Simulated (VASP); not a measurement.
Runs of VASP 6.6.1 on CsCl. The structure is that of space group I4/mmm (No. 139), or close to it. The cells are those of the table. 

```tsv
cell	gap on the mesh (eV)	pressure (GPa)
a = 5.072, b = 5.072, c = 4.765 Å, angles 62.0, 62.0, 56.0°, 2 atoms	4.60	(b)
a = 4.968, b = 4.968, c = 5.162 Å, angles 58.7, 58.7, 62.6°, 2 atoms	4.53	-0.8
a = 5.166, b = 5.166, c = 5.361 Å, angles 58.7, 58.7, 62.5°, 2 atoms	4.33	-1.6
a = 4.980, b = 4.980, c = 5.361 Å, angles 57.4, 57.4, 65.1°, 2 atoms	4.23	-0.4
a = 5.263, b = 5.263, c = 5.361 Å, angles 59.4, 59.4, 61.2°, 2 atoms	4.28	-1.9
a = 4.874, b = 4.874, c = 5.162 Å, angles 58.0, 58.0, 64.0°, 2 atoms	4.42	(a)
a = 5.064, b = 5.064, c = 5.162 Å, angles 59.4, 59.4, 61.3°, 2 atoms	4.53	(d)
a = 5.072, b = 5.072, c = 5.361 Å, angles 58.1, 58.1, 63.8°, 2 atoms	4.33	-1.2
a = 4.968, b = 4.968, c = 4.765 Å, angles 61.3, 61.3, 57.3°, 2 atoms	(c)	0.2
a = 5.166, b = 5.166, c = 4.964 Å, angles 61.3, 61.3, 57.4°, 2 atoms	4.53	-1.2
```

Alike in all rows: task single point; level PBEsol; potentials or basis VASP PAW PBE potentials, release 64 (Cs_sv, Cl); no spin polarisation; k mesh 6 × 6 × 6; cutoff (eV) 500; smearing gaussian 0.05 eV.

Problem. Fill in the values left out.

Solution. (a) 0.1; (b) -0.1; (c) 4.74; (d) -1.3.

Caveats: the PAW data sets were made with another functional, which shifts forces and pressure a little; spin-orbit coupling is left out, which moves the levels of the heavy elements.

A k mesh can miss the band edges, and the runs leave out spin-orbit coupling on Cs.

Time and hardware: 10 timed runs behind this (PBEsol single point; inputs of 2 atoms) took 18 to 33 s of wall time each (median 28 s), on one MPI rank of Intel Xeon 6975P-C (Granite Rapids). Launch command: `mpirun -np 1 vasp_std > vasp.out`. The hosts were shared with other jobs, which can slow a run.
